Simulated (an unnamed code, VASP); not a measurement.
# Two plane-wave programs on Fe3Ge

POSCAR

```
Fe3Ge
1.0
    3.6605005200      0.0000000000      0.0000000000
    0.0000000000      3.6605005200      0.0000000000
    0.0000000000      0.0000000000      3.6605005200
Fe Ge
3 1
Direct
    0.0000000000      0.5000000000      0.5000000000
    0.5000000000      0.5000000000      0.0000000000
    0.5000000000      0.0000000000      0.5000000000
    0.0000000000      0.0000000000      0.0000000000
```

File INCAR.step1:

```
SYSTEM = Fe3Ge
PREC = Accurate ; ENCUT = 520
ISMEAR = 0 ; SIGMA = 0.1
LREAL = .False. ; LASPH = .True.
NELM = 100 ; NBANDS = 27
GGA = PE ; ALGO = Normal
EDIFF = 1E-4 ; LWAVE = .True.
LCHARG = .False.
```

File INCAR.step2:

```
SYSTEM = Fe3Ge
PREC = Accurate ; ENCUT = 520
EDIFF = 1E-7 ; ISMEAR = 0
SIGMA = 0.1 ; LREAL = .False.
LASPH = .True. ; NELM = 100
ALGO = Normal ; ISIF = 2
LWAVE = .False. ; LCHARG = .False.
METAGGA = R2SCAN ; LMIXTAU = .True.
NBANDS = 27 ; ISTART = 1
```

Contents of KPOINTS:

```
regular mesh
0
Gamma
  12 12 12
  0 0 0
```

Input for the unnamed code:

```yaml
crystal:
  lattice:
    - [3.66050052, 0.0, 0.0]
    - [0.0, 3.66050052, 0.0]
    - [0.0, 0.0, 3.66050052]
  atoms:
    - { symbol: Fe, position: [0.0, 0.5, 0.5] }
    - { symbol: Fe, position: [0.5, 0.5, 0.0] }
    - { symbol: Fe, position: [0.5, 0.0, 0.5] }
    - { symbol: Ge, position: [0.0, 0.0, 0.0] }
basis:
  ecutwfc: 500
kpoints:
  mp_grid: { grid: [12, 12, 12] }
hamiltonian:
  xc: r2scan
scf:
  occupations: { method: gaussian, width: 0.1 }
  lower_state_search: "off"
output:
  forces: true
  stress: true
  eigenvalues: true
```

Alike in both runs: task single point; functional r2SCAN; k mesh 12 × 12 × 12; occupations gaussian, width 0.1 eV; no spin polarisation.

|  | VASP | unnamed code |
| --- | --- | --- |
| version | VASP 6.6.1 | unnamed code |
| potentials or method | VASP PAW PBE potentials, release 64 (Fe, Ge_d), cutoff 520 eV | scalar-relativistic, plane waves, PAW |
| valence electrons in the cell | 38 | 62 |

|  | VASP | unnamed code | unnamed code less VASP |
| --- | --- | --- | --- |
| gap on the k mesh at the Fermi level (eV) | none | none | - |
| pressure (GPa) | -23.2 | -23.6 | -0.37 |

VASP's potentials were made for PBE, not for r2SCAN. A gap of «none» marks a metal or a gap that the smearing closes. VASP's potentials hold 38 valence electrons a cell and the unnamed code's 62, so a difference there can come from the potentials and not from the codes.

How long it took:

|  | unnamed code | VASP |
| --- | --- | --- |
| wall time | 24 s | not given |
| run on | 1 thread | 1 core |
| processor | Arm Neoverse V1 | Intel Xeon Platinum 8259CL (Skylake/Cascade Lake) |
| launch command | `dft run input.yaml --threads 1 --pin off --max-ram 2560MiB --backend cpu --events-out ev --progress --plain --runs-dir out` | `mpirun -np 1 vasp_std > vasp.out` |

Each time is that of a single run on a shared host, so it is rough. A time includes anything else that the run computed. The unnamed code was a development build.
